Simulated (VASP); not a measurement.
Input of a VASP 6.6.1 run:

INCAR

```
PREC = Accurate ; ENCUT = 500
EDIFF = 1E-6 ; ISMEAR = -1
SIGMA = 0.0816 ; LREAL = F
LASPH = T ; NELM = 120
ALGO = Normal ; ISIF = 2
LWAVE = F ; LCHARG = T
GGA = CA ; LELF = T
LVHAR = T ; NBANDS = 30
GGA_COMPAT = F
```

File KPOINTS:

```
Automatic mesh
0
Gamma
  7 7 7
```

Contents of POSCAR:

```
CdPt
1.0
    0.0000000000      2.9854558338      3.8460527700
    2.9854558338      0.0000000000      3.8460527700
    2.9854558338      2.9854558338      0.0000000000
Cd Pt
2 2
Direct
    0.0000000000      0.0000000000      0.0000000000
    0.5000000000      0.5000000000      0.5000000000
    0.2500000000      0.2500000000      0.2500000000
    0.7500000000      0.7500000000      0.7500000000
```

Potentials or basis: VASP PAW LDA potentials, release 64 (Cd, Pt).

Run with:

```console
$ cat potpaw_LDA.64/Cd/POTCAR potpaw_LDA.64/Pt/POTCAR > POTCAR
$ mpirun -np 1 vasp_std > vasp.out
```

(1) What does it give for the band gap on the k mesh?

(2) What does it give for the pressure?

Answers

(1) zero (bands 22 and 23 overlap by 4.12 eV).

(2) -7.8 GPa.

Caveat: the cell stands under tension; spin-orbit coupling is left out, which moves the levels of the heavy elements.

The LDA single point behind this (4 atoms in its input) took 66 s of wall time on one MPI rank of Intel Xeon 8481C. The host was shared, so the time is rough.
